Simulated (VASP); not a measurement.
# TiH: single point with PBE

TiH:

```
Ti H
1.0
     2.88607    0.00000    0.00000
    -1.44304    2.49941    0.00000
     0.00000    0.00000    3.50925
Ti H
1 1
Direct
  0.00000 0.00000 0.38940
  0.00000 0.00000 0.88940
```

The cell was generated, and may not be a known phase.

```json
{
 "Program": "VASP 6.6.1",
 "Task": "single point",
 "Functional": "PBE",
 "Potentials or basis": "VASP PAW PBE potentials, release 64 (Ti_sv, H)",
 "Cutoff": "500 eV",
 "k mesh": "12 × 12 × 4",
 "Occupations": "gaussian, width 0.1 eV",
 "Spin": "no spin polarisation",
 "Dipole correction": "no",
 "Further INCAR settings": "ALGO = Normal; EDIFF = 1e-06; NBANDS = 14"
}
```

| Property | Result |
| --- | --- |
| Pressure | -0.2 GPa |
| Band gap on the k mesh | zero (an odd number of electrons rules out a gap without spin polarisation) |

Stress tensor (GPa, compression positive):
```
-0.25  0.00  0.00
 0.00 -0.25  0.00
 0.00  0.00 -0.06
```

Levels at points of the mesh, in eV from the Fermi level:
```csv
k point,band 3,band 4,band 5,band 6,band 7,band 8,band 9,band 10
"(0.00, 0.00, 0.00)",-32.83,-32.83,-7.15,-2.58,0.96,0.96,2.75,2.75
"(0.50, 0.00, 0.00)",-33.02,-32.95,-4.52,-1.56,0.45,0.89,2.33,3.48
"(0.00, 0.00, 0.50)",-32.83,-32.83,-4.74,-3.08,1.03,1.03,2.17,2.42
"(0.50, 0.00, 0.50)",-33.10,-32.95,-1.72,-1.40,-1.32,1.84,2.33,3.50
```

Run time: 9 s on 1 thread of Intel(R) Xeon(R) Processor (Emerald Rapids), with other jobs on the host, peak memory 0.15 GiB.

Caveat: the k points lie up to 0.45 Å⁻¹ apart, too coarse for converged energies and pressures of a metal; an odd number of electrons without spin polarisation forces a metal; a magnetic or distorted state may lie lower.
